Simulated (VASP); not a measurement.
Write the native input for VASP 6.6.1 that does the following.

| Quantity | Value |
| --- | --- |
| Task | relaxation of cell and atoms |
| Functional | PBE |
| Potentials or basis | VASP PAW PBE potentials, release 64 (Ta_pv) |
| Cutoff | 500 eV |
| k mesh | 14 × 14 × 14 |
| Occupations | fermi-dirac, width 0.1 eV |
| Spin | no spin polarisation |
| Dipole correction | no |
| Further INCAR settings | ALGO = Normal; EDIFF = 1e-07; IBRION = 2; EDIFFG = -0.05; NSW = 80; ISIF = 3 |

The structure of Ta lies in POSCAR:

```
Ta
1.0
    2.8601010224     -0.0000000158     -0.0000000274
   -0.9533669925      2.6965291090     -0.0000000274
   -0.9533669925     -1.3482645149      2.3352627333
Ta
1
Direct
    0.0000000000      0.0000000000      0.0000000000
```

These files were run (other wordings do the same):

INCAR

```
SYSTEM = Ta
PREC = Accurate
ENCUT = 500
EDIFF = 1E-7
ISMEAR = -1
SIGMA = 0.1
LREAL = .False.
LASPH = .True.
NELM = 120
ALGO = Normal
ISIF = 3
LWAVE = .False.
LCHARG = .False.
GGA = PE
IBRION = 2
NSW = 80
EDIFFG = -0.05
GGA_COMPAT = .False.
NELMIN = 4
```

KPOINTS

```
Automatic mesh
0
Gamma
  14 14 14
  0 0 0
```

Potentials or basis: VASP PAW PBE potentials, release 64 (Ta_pv).

Command:

```sh
$ cat potpaw_PBE.64/Ta_pv/POTCAR > POTCAR
$ mpirun -np 1 vasp_std > vasp.out
```

It gave:

```json
{
 "Relaxed volume": "18.30 Å³/atom",
 "Relaxed cell": "a = 2.875 Å, b = 2.875 Å, c = 2.875 Å, α = 109.47°, β = 109.47°, γ = 109.47°",
 "Space group after relaxing (to 0.1 Å)": "Im-3m (No. 229)",
 "Energy gained by relaxing": "2.9 meV/atom",
 "Ionic steps": "3",
 "Pressure after relaxing": "0.0 GPa",
 "Band gap on the k mesh": "zero (an odd number of electrons rules out a gap without spin polarisation)"
}
```

Caveat: spin-orbit coupling is left out, which moves the levels of the heavy elements.

Wall time 15 s on 1 thread of Intel Xeon 8481C (shared host), peak memory 0.16 GiB.
